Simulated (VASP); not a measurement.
Input of a VASP 6.6.1 run:

File INCAR:

```
SYSTEM = CoO
PREC     = Accurate       ! precision mode
ENCUT    = 600            ! plane-wave cutoff, eV
EDIFF    = 1E-6           ! SCF threshold, eV
ISMEAR   = -1             ! smearing method
SIGMA    = 0.05           ! smearing width, eV
LREAL    = .False.        ! projectors in reciprocal space
LASPH    = .True.         ! aspherical terms in the spheres
NELM     = 200            ! most SCF steps
ALGO     = Normal         ! electronic algorithm
ISIF     = 2              ! what is computed and relaxed
LWAVE    = .False.        ! write WAVECAR
LCHARG   = .False.        ! write CHGCAR
ISPIN    = 2              ! spin polarisation
MAGMOM   = 2.7 0          ! initial moments
LORBIT   = 11             ! projections on sites
LMAXMIX  = 4              ! l up to which the mixer works
LDAU     = .True.         ! DFT+U
LDAUTYPE = 2            
LDAUL    = 2 -1           ! shell
LDAUU    = 3.3 0          ! U, eV
LDAUJ    = 0 0          
LDAUPRINT= 1            
GGA      = PE             ! functional
NBANDS   = 18             ! bands
GGA_COMPAT= .False.
```

The input KPOINTS:

```
Automatic mesh
0
Gamma
  6 6 6
  0 0 0
```

The input POSCAR:

```
CoO
1.0
    0.0000000000      2.1300000000      2.1300000000
    2.1300000000      0.0000000000      2.1300000000
    2.1300000000      2.1300000000      0.0000000000
Co O
1 1
Direct
    0.0000000000      0.0000000000      0.0000000000
    0.5000000000      0.5000000000      0.5000000000
```

Potentials or basis: VASP PAW PBE potentials, release 64 (Co, O).

Launch:

```sh
$ cat potpaw_PBE.64/Co/POTCAR potpaw_PBE.64/O/POTCAR > POTCAR
$ mpirun -np 1 vasp_std > vasp.out
```

(1) Estimate the site moments.

(2) Predict the pressure.

Results:

(1) Co +2.73; O +0.25 μB.

(2) -1.9 GPa.

Caveat: the k points lie up to 0.43 Å⁻¹ apart, too coarse for converged energies and pressures of a metal; a cell with one magnetic atom can't hold antiferromagnetic order, which such compounds often take.

Time and hardware: the PBE+U single point behind this (2 atoms in its input) took 15 s on one MPI rank of Intel Xeon 8481C. The host was shared, so the time is rough.
